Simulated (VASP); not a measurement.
Runs of VASP 6.6.1 on SnTe. The structure is that of space group P4/mmm (No. 123), or close to it. The cells are those of the table. 

```csv
cell,k mesh,gap on the mesh (eV),pressure (GPa)
"a = 4.295, b = 4.295, c = 3.036 Å, 2 atoms",18 × 18 × 18,none,2.4
"a = 3.409, b = 3.409, c = 4.820 Å, 2 atoms",18 × 18 × 18,none,-0.2
"a = 3.600, b = 3.600, c = 4.320 Å, 2 atoms",22 × 22 × 22,none,(a)
"a = 4.039, b = 4.039, c = 3.433 Å, 2 atoms",18 × 18 × 18,none,0.3
```

Alike in all rows: task single point; level PBE+D3(BJ); potentials or basis VASP PAW PBE potentials, release 64 (Sn_d, Te); no spin polarisation; cutoff (eV) 500; smearing gaussian 0.15 eV.

Q: Fill in the values left out.

A: (a) 0.1.

Caveats: spin-orbit coupling is left out, which moves the levels of the heavy elements; the stress differs along the axes, from -1 to 9 GPa (at least some runs); the stress differs along the axes, from -4 to 2 GPa (at least some runs).

A k mesh can miss the band edges, and the runs leave out spin-orbit coupling on Sn, Te.

A gap of «none» marks levels without a gap at the run's occupations.

Timing: 4 timed runs behind this (PBE+D3(BJ) single point; inputs of 2 atoms) took 5.7 to 11 min of wall time each, on one MPI rank of Intel Xeon 8259CL or virtual AMD Turin. Launch command: `mpirun -np 1 vasp_std > vasp.out`. The hosts were shared with other jobs.
